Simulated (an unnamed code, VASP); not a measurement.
# KRb2 in VASP and in the unnamed code

```
CELL_PARAMETERS angstrom
-3.16375 3.16375 3.58501
3.16375 -3.16375 3.58501
3.16375 3.16375 -3.58501
ATOMIC_POSITIONS crystal
K 0.50000 0.50000 0.00000
Rb 0.75000 0.25000 0.50000
Rb 0.25000 0.75000 0.50000
```

Alike in both runs: task single point; functional PBE; k mesh 4 × 4 × 4; occupations gaussian, width 0.1 eV; no spin polarisation.

```csv
,VASP,unnamed code
version,VASP 6.6.1,unnamed code
potentials or method,"VASP PAW PBE potentials, release 64 (K_sv, Rb_sv)","scalar-relativistic, plane waves, PAW"
plane-wave cutoff (eV),520,420
valence electrons in the cell,27,27
```

```tsv
	VASP	unnamed code	unnamed code less VASP
gap on the k mesh at the Fermi level (eV)	none	none	-
pressure (GPa)	5.4	5.4	0.00
traceless stress, the component that is largest in VASP (GPa)	0.62	0.62	-0.005
```

A gap of «none» marks a metal or a gap that the smearing closes. With one functional, cell and mesh, what is left measures potentials, basis and numerics.

Time and hardware:

|  | VASP | unnamed code |
| --- | --- | --- |
| wall time | not given | 2.6 s |
| run on | 1 core | 1 thread |
| processor | virtual AMD Turin | Intel Xeon Platinum 8175M (Skylake/Cascade Lake) |
| launch command | `mpirun -np 1 vasp_std > vasp.out` | `dft run input.yaml --threads 1 --pin off --max-ram 2560MiB --backend cpu --events-out ev --progress --plain --runs-dir out` |

Each run was timed once on a host shared with other jobs, which can slow it. A time includes anything else that the run computed. The unnamed code was a development build. These times show the scale of the cost.
